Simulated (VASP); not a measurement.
# Zn2CrIn3Te8 (a cell with a defect) in VASP: a series of runs

Zn2CrIn3Te8 (a cell with a defect) is run at these levels: PBE; tasks: single point.

Program: VASP 6.6.1. These are calculated values, not measurements. Logs are shortened: lines on timing, memory, paths and dates and some standing lists are left out, and cuts for length are marked.

## Step 1: The cell of the first run

The cell holds a defect, 14 atoms: a = 6.122 Å, b = 6.122 Å, c = 12.240 Å, α = 90.00°, β = 90.00°, γ = 90.00°.

## Step 2: Single point, PBE, collinear spin, ferromagnetic start

File INCAR:

```
  PREC = Accurate
  ENCUT = 520
  EDIFF = 1E-6
  ISMEAR = -1
  SIGMA = 0.05
  LREAL = False
  LASPH = True
  NELM = 150
  ALGO = Normal
  ISIF = 2
  LWAVE = False
  LCHARG = False
  ISPIN = 2
  MAGMOM = 3 0 0 0 0 0 0 0 0 0 0 0 0 0
  LORBIT = 11
  LMAXMIX = 4
  GGA = PE
  NBANDS = 78
```

File KPOINTS:

```
Automatic mesh
0
Gamma
  2 2 1
```

File POSCAR:

```
Zn2CrIn3Te8
1.0
    6.1220000000      0.0000000000      0.0000000000
    0.0000000000      6.1220000000      0.0000000000
    0.0000000000      0.0000000000     12.2400000000
Cr In Zn Te
1 3 2 8
Direct
    0.5000000000      0.5000000000      0.0000000000
    0.0000000000      0.5000000000      0.2500000000
    0.0000000000      0.0000000000      0.5000000000
    0.5000000000      0.0000000000      0.7500000000
    0.0000000000      0.0000000000      0.0000000000
    0.5000000000      0.5000000000      0.5000000000
    0.2500000000      0.2500000000      0.1250000000
    0.7500000000      0.2500000000      0.3750000000
    0.7500000000      0.7500000000      0.1250000000
    0.2500000000      0.7500000000      0.3750000000
    0.7500000000      0.7500000000      0.6250000000
    0.2500000000      0.7500000000      0.8750000000
    0.2500000000      0.2500000000      0.6250000000
    0.7500000000      0.2500000000      0.8750000000
```

Potentials or basis: VASP PAW PBE potentials, release 64 (Cr_pv, In_d, Zn, Te).

The run is started by

```
cat potpaw_PBE.64/Cr_pv/POTCAR potpaw_PBE.64/In_d/POTCAR potpaw_PBE.64/Zn/POTCAR potpaw_PBE.64/Te/POTCAR > POTCAR
mpirun -np 1 vasp_std > vasp.out
```

OUTCAR:

```text
PREC = Accurate
   ENCUT = 520
   EDIFF = 1E-6
   ISMEAR = -1
   LREAL = False
   LASPH = True
   NELM = 150
   ISIF = 2
   ISPIN = 2
   LORBIT = 11
   GGA = PE

 ion  position               nearest neighbor table
   1  0.500  0.500  0.000-   7 2.65   9 2.65  12 2.65  14 2.65
   2  0.000  0.500  0.250-   7 2.65   8 2.65   9 2.65  10 2.65
   3  0.000  0.000  0.500-   8 2.65  10 2.65  11 2.65  13 2.65
   4  0.500  0.000  0.750-  11 2.65  12 2.65  13 2.65  14 2.65
   5  0.000  0.000  0.000-   7 2.65   9 2.65  12 2.65  14 2.65
   6  0.500  0.500  0.500-   8 2.65  10 2.65  11 2.65  13 2.65
   7  0.250  0.250  0.125-   1 2.65   2 2.65   5 2.65
   8  0.750  0.250  0.375-   2 2.65   3 2.65   6 2.65
   9  0.750  0.750  0.125-   1 2.65   2 2.65   5 2.65
  10  0.250  0.750  0.375-   2 2.65   3 2.65   6 2.65
  11  0.750  0.750  0.625-   3 2.65   4 2.65   6 2.65
  12  0.250  0.750  0.875-   1 2.65   4 2.65   5 2.65
  13  0.250  0.250  0.625-   3 2.65   4 2.65   6 2.65
  14  0.750  0.250  0.875-   1 2.65   4 2.65   5 2.65

  LATTYP: Found a simple tetragonal cell.
 ALAT       =     6.1220000000
 C/A-ratio  =     1.9993466188

  Lattice vectors:

 A1 = (   6.1220000000,   0.0000000000,   0.0000000000)
 A2 = (   0.0000000000,   6.1220000000,   0.0000000000)
 A3 = (   0.0000000000,   0.0000000000,  12.2400000000)

Analysis of symmetry for initial positions (statically):
=====================================================================
 Subroutine PRICEL returns:
 Original cell was already a primitive cell.

 Routine SETGRP: Setting up the symmetry group for a
 simple tetragonal supercell.

 Subroutine GETGRP returns: Found  4 space group operations
 (whereof  4 operations were pure point group operations)
 out of a pool of 16 trial point group operations.

The static configuration has the point symmetry S_4 .

Analysis of symmetry for dynamics (positions and initial velocities):
=====================================================================
 Subroutine PRICEL returns:
 Original cell was already a primitive cell.

 Routine SETGRP: Setting up the symmetry group for a
 simple tetragonal supercell.

 Subroutine GETGRP returns: Found  4 space group operations
 (whereof  4 operations were pure point group operations)
 out of a pool of 16 trial point group operations.

The dynamic configuration has the point symmetry S_4 .

Analysis of structural, dynamic, and magnetic symmetry:
=====================================================================
 Subroutine PRICEL returns:
 Original cell was already a primitive cell.

 Routine SETGRP: Setting up the symmetry group for a
 simple tetragonal supercell.

 Subroutine GETGRP returns: Found  4 space group operations
 (whereof  4 operations were pure point group operations)
 out of a pool of 16 trial point group operations.

The overall configuration has the point symmetry S_4 .

 Subroutine INISYM returns: Found  4 space group operations
 (whereof  4 operations are pure point group operations),
 and found     1 'primitive' translations

----------------------------------------------------------------------------------------

                                     Primitive cell

  volume of cell :     458.7415

  direct lattice vectors                    reciprocal lattice vectors
     6.122000000  0.000000000  0.000000000     0.163345312  0.000000000  0.000000000
     0.000000000  6.122000000  0.000000000     0.000000000  0.163345312  0.000000000
     0.000000000  0.000000000 12.240000000     0.000000000  0.000000000  0.081699346

  length of vectors
     6.122000000  6.122000000 12.240000000     0.163345312  0.163345312  0.081699346

  position of ions in fractional coordinates (direct lattice)
     0.500000000  0.500000000  0.000000000
     0.000000000  0.500000000  0.250000000
     0.000000000  0.000000000  0.500000000
     0.500000000  0.000000000  0.750000000
     0.000000000  0.000000000  0.000000000
     0.500000000  0.500000000  0.500000000
     0.250000000  0.250000000  0.125000000
     0.750000000  0.250000000  0.375000000
     0.750000000  0.750000000  0.125000000
     0.250000000  0.750000000  0.375000000
[... 74 lines left out ...]
   NSW    =      0    number of steps for IOM
   IBRION =     -1    ionic relax: 0-MD 1-quasi-New 2-CG
   NFREE  =      0    steps in history (QN), initial steepest desc. (CG)
   ISIF   =      2    stress and relaxation
   ISYM   =      2    0-nonsym 1-usesym 2-fastsym
   POTIM  = 0.5000    time-step for ionic-motion
   TEBEG  =    0.0;   TEEND  =   0.0 temperature during run
   PSTRESS=    0.0 pullay stress
   NELECT =     123.0000    total number of electrons
   NUPDOWN=      -1.0000    fix difference up-down
   EMIN   =  10.00;   EMAX   =-10.00  energy-range for DOS
   EFERMI =   0.00;   METHOD = LEGACY
   ISMEAR =    -1;   SIGMA  =   0.05  broadening in eV -4-tet -1-fermi 0-gaus
   EFERMI_NEDOS =   21; number of points for ismear=-14 and -15
   IALGO  =     38    algorithm
   IMIX   =      4    mixing-type and parameters
     AMIX     =   0.40;   BMIX     =  1.00
     AMIX_MAG =   1.60;   BMIX_MAG =  1.00
  volume/ion in A,a.u.               =      32.77       221.12
  Fermi-wavevector in a.u.,A,eV,Ry     =   1.055651  1.994892 15.162330  1.114400
  Thomas-Fermi vector in A             =   2.190858
   LORBIT       =     11    0 simple, 1 ext, 2 COOP (PROOUT), +10 PAW based schemes
   GGA     = PE    functional components
   LHFCALC =     F    Hartree Fock is set to
   AEXX    =    0.0000 exact exchange contribution
   IVDW    =     0    specifies the selected vdW correction
   LEPSILON=     F    determine dielectric tensor
   LRPA    =     F    only Hartree local field effects (RPA)
 spin polarized calculation
  energy-cutoff  :      520.00
  volume of cell :      458.74
 maximum number of plane-waves:     12390
 NGX is ok and might be reduce to    48

 number of electron     122.9999955 magnetization       2.9993844

 Free energy of the ion-electron system (eV)
  ---------------------------------------------------
  ext. energy  EPLUGINS =         0.00000000
  ---------------------------------------------------
  free energy    TOTEN  =       -46.26519073 eV

  energy without entropy =      -46.22442939  energy(sigma->0) =      -46.24481006

 E-fermi :   4.4359     XC(G=0):  -8.6553

 val. band max:        4.4078854820   @ k =   0.5000   0.0000   0.0000
 cond. band min:       4.4901843203   @ k =   0.5000   0.0000   0.0000
 fundamental gap:      0.0822988383
 Fermi energy:         4.4359064438

 spin component 1

 k-point     1 :       0.0000    0.0000    0.0000
  band No.  band energies     occupation
      1     -39.8037      1.00000
      2     -39.8036      1.00000
      3     -39.7660      1.00000
      4     -10.8251      1.00000
      5     -10.8251      1.00000
      6     -10.7960      1.00000
[... 217 lines left out ...]
     72       8.5146      0.00000
     73       8.5146      0.00000
 Fermi energy:         4.4359064438

 spin component 2

 k-point     1 :       0.0000    0.0000    0.0000
  band No.  band energies     occupation
      1     -36.6286      1.00000
      2     -36.6286      1.00000
      3     -36.4834      1.00000
      4     -10.8255      1.00000
      5     -10.8255      1.00000
      6     -10.7963      1.00000
[... 217 lines left out ...]
     72       8.5179      0.00000
     73       8.5179      0.00000
 [bands above 73 left out]

------------------------ aborting loop because EDIFF is reached ----------------------------------------

  FORCE on cell =-STRESS in cart. coord.  units (eV):
  Direction    XX          YY          ZZ          XY          YZ          ZX
  --------------------------------------------------------------------------------------
  -------------------------------------------------------------------------------------
  Total       17.2807604     17.2807604     16.0132808      0.0000018      0.0000000      0.0000000
  in kB       60.3539034     60.3539034     55.9271685      0.0000064      0.0000000      0.0000000
  external PRESSURE =      58.8783251 kB  Pullay stress =       0.0000000 kB

 VOLUME and BASIS-vectors are now :
 -----------------------------------------------------------------------------
  energy-cutoff  :      520.00
  volume of cell :      458.74
      direct lattice vectors                 reciprocal lattice vectors
     6.122000000  0.000000000  0.000000000     0.163345312  0.000000000  0.000000000
     0.000000000  6.122000000  0.000000000     0.000000000  0.163345312  0.000000000
     0.000000000  0.000000000 12.240000000     0.000000000  0.000000000  0.081699346

 POSITION                                       TOTAL-FORCE (eV/Angst)
 -----------------------------------------------------------------------------------
      3.06100      3.06100      0.00000         0.000000     -0.000000      0.000000
      0.00000      3.06100      3.06000         0.000000     -0.000000     -0.063994
      0.00000      0.00000      6.12000         0.000000     -0.000000      0.000000
      3.06100      0.00000      9.18000        -0.000000     -0.000000      0.063994
      0.00000      0.00000      0.00000         0.000000     -0.000000      0.000000
      3.06100      3.06100      6.12000         0.000000     -0.000000      0.000000
      1.53050      1.53050      1.53000         1.040493     -0.786381     -0.723942
      4.59150      1.53050      4.59000        -1.751343     -0.238769     -0.267617
      4.59150      4.59150      1.53000        -1.040493      0.786381     -0.723942
      1.53050      4.59150      4.59000         1.751343      0.238769     -0.267617
      4.59150      4.59150      7.65000         0.238769     -1.751343      0.267617
      1.53050      4.59150     10.71000        -0.786381     -1.040493      0.723942
      1.53050      1.53050      7.65000        -0.238769      1.751343      0.267617
      4.59150      1.53050     10.71000         0.786381      1.040493      0.723942
 -----------------------------------------------------------------------------------
    total drift:                                0.000000     -0.000000     -0.000000

  FREE ENERGIE OF THE ION-ELECTRON SYSTEM (eV)
  ---------------------------------------------------
  free  energy   TOTEN  =       -46.2651907272 eV

  energy  without entropy=      -46.2244293859  energy(sigma->0) =      -46.24481006

 total charge

# of ion       s       p       d       tot
------------------------------------------
    1        0.275   6.185   4.102  10.562
    2        0.852   0.832   9.910  11.593
    3        0.842   0.827   9.913  11.582
    4        0.852   0.832   9.910  11.593
    5        0.551   0.418   9.757  10.727
    6        0.546   0.422   9.761  10.729
    7        1.361   2.063   0.028   3.452
    8        1.362   2.095   0.028   3.484
    9        1.361   2.063   0.028   3.452
   10        1.362   2.095   0.028   3.484
   11        1.362   2.095   0.028   3.484
   12        1.361   2.063   0.028   3.452
   13        1.362   2.095   0.028   3.484
   14        1.361   2.063   0.028   3.452
--------------------------------------------------
tot         14.809  26.148  53.575  94.532

 magnetization (x)

# of ion       s       p       d       tot
------------------------------------------
    1        0.039   0.028   3.133   3.199
    2        0.010   0.011  -0.003   0.018
    3        0.001   0.001  -0.001   0.000
    4        0.010   0.011  -0.003   0.018
    5        0.016   0.009  -0.006   0.019
    6        0.002  -0.001  -0.001  -0.001
    7       -0.002  -0.097   0.007  -0.092
    8       -0.000  -0.014   0.000  -0.015
    9       -0.002  -0.097   0.007  -0.092
   10       -0.000  -0.014   0.000  -0.015
   11       -0.000  -0.014   0.000  -0.015
   12       -0.002  -0.097   0.007  -0.092
   13       -0.000  -0.014   0.000  -0.015
   14       -0.002  -0.097   0.007  -0.092
--------------------------------------------------
tot          0.070  -0.389   3.145   2.825
```

Run time: 7.4 min. Hardware: 1 thread of Intel Xeon 8481C, shared host; peak memory 0.78 GiB.

What came out:

- Free energy: -46.2652 eV
- Pressure: 5.9 GPa
- Largest force: 1.788 eV/Å
- Band gap on the k mesh: zero (filled and empty bands overlap)
- Net moment: 3.00 μB per cell
- Site moments: Cr +3.20; In +0.02, +0.00 (each value once); Zn +0.02, -0.00; Te -0.09, -0.01 (each value once) μB
- Valence electrons inside the program's atomic spheres: Cr 10.56; In 11.59, 11.58 (each value once); Zn 10.73; Te 3.45, 3.48 (each value once)

Forces on the atoms (eV/Å):
```
Cr   0.000  0.000  0.000
In   0.000  0.000 -0.064
In   0.000  0.000  0.000
In   0.000  0.000  0.064
Zn   0.000  0.000  0.000
Zn   0.000  0.000  0.000
Te   1.040 -0.786 -0.724
Te  -1.751 -0.239 -0.268
Te  -1.040  0.786 -0.724
Te   1.751  0.239 -0.268
Te   0.239 -1.751  0.268
Te  -0.786 -1.040  0.724
Te  -0.239  1.751  0.268
Te   0.786  1.040  0.724
```

Caveat: the k points lie up to 0.51 Å⁻¹ apart; spin-orbit coupling is left out, which moves the levels of the heavy elements.

## Step 3: Single point, PBE, collinear spin, ferromagnetic start

File INCAR:

```
SYSTEM = Zn2CrIn3Te8
PREC = Accurate ; ENCUT = 520
EDIFF = 1E-6 ; ISMEAR = -1
SIGMA = 0.05 ; LREAL = .FALSE.
LASPH = .TRUE. ; NELM = 150
ALGO = Normal ; ISIF = 2
LWAVE = .FALSE. ; LCHARG = .FALSE.
ISPIN = 2 ; MAGMOM = 3 0 0 0 0 0 0 0 0 0 0 0 0 0
LORBIT = 11 ; LMAXMIX = 4
GGA = PE ; NBANDS = 78
```

File KPOINTS:

```
Automatic mesh
0
G
  2 2 1
  0 0 0
```

POSCAR is that of step 2.

Potentials or basis: VASP PAW PBE potentials, release 64 (Cr_pv, In_d, Zn, Te).

The run is started by

```
cat potpaw_PBE.64/Cr_pv/POTCAR potpaw_PBE.64/In_d/POTCAR potpaw_PBE.64/Zn/POTCAR potpaw_PBE.64/Te/POTCAR > POTCAR
mpirun -np 1 vasp_std > vasp.out
```

It took 5.7 min on 1 thread of Intel Xeon 8481C, shared host; peak memory 0.78 GiB.

It converged, with:

```
Free energy                                           : -46.2652 eV
Pressure                                              : 5.9 GPa
Largest force                                         : 1.788 eV/Å
Band gap on the k mesh                                : zero (filled and empty bands overlap)
Net moment                                            : 3.00 μB per cell
Site moments                                          : Cr +3.20; In +0.02, +0.00 (each value once); Zn +0.02, -0.00; Te -0.09, -0.01 (each value once) μB
Valence electrons inside the program's atomic spheres : Cr 10.56; In 11.59, 11.58 (each value once); Zn 10.73; Te 3.45, 3.48 (each value once)
```

Forces on the atoms (eV/Å):
```
Cr   0.000  0.000  0.000
In   0.000  0.000 -0.064
In   0.000  0.000  0.000
In   0.000  0.000  0.064
Zn   0.000  0.000  0.000
Zn   0.000  0.000  0.000
Te   1.040 -0.786 -0.724
Te  -1.751 -0.239 -0.268
Te  -1.040  0.786 -0.724
Te   1.751  0.239 -0.268
Te   0.239 -1.751  0.268
Te  -0.786 -1.040  0.724
Te  -0.239  1.751  0.268
Te   0.786  1.040  0.724
```

Stress tensor (GPa, compression positive):
```
6.04 0.00 0.00
0.00 6.04 0.00
0.00 0.00 5.59
```

Levels at points of the mesh, in eV from the Fermi level:
Spin up:
```
           k point  band 58  band 59  band 60  band 61  band 62  band 63  band 64  band 65  band 66  band 67
(0.00, 0.00, 0.00)    -1.26    -1.26    -1.15    -0.94    -0.94     0.31     0.37     0.37     1.06     1.81
(0.50, 0.00, 0.00)    -1.42    -1.32    -1.17    -1.14    -0.52    -0.44    -0.03     0.05     2.21     2.26
(0.50, 0.50, 0.00)    -1.11    -0.90    -0.86    -0.51    -0.37     0.13     0.13     0.13     1.11     1.60
```
Spin down:
```
           k point  band 56  band 57  band 58  band 59  band 60  band 61  band 62  band 63  band 64  band 65
(0.00, 0.00, 0.00)    -1.18    -1.18    -0.76    -0.68    -0.68     0.85     1.10     1.24     1.51     1.57
(0.50, 0.00, 0.00)    -1.54    -1.34    -1.24    -1.02    -1.02     1.37     1.46     1.71     1.73     1.76
(0.50, 0.50, 0.00)    -1.15    -1.11    -0.88    -0.84    -0.76     0.94     1.50     1.60     1.61     1.61
```

Caveat: the k points lie up to 0.51 Å⁻¹ apart; spin-orbit coupling is left out, which moves the levels of the heavy elements.

The gap in the log of VASP goes by the Fermi energy; the results here count the filled bands.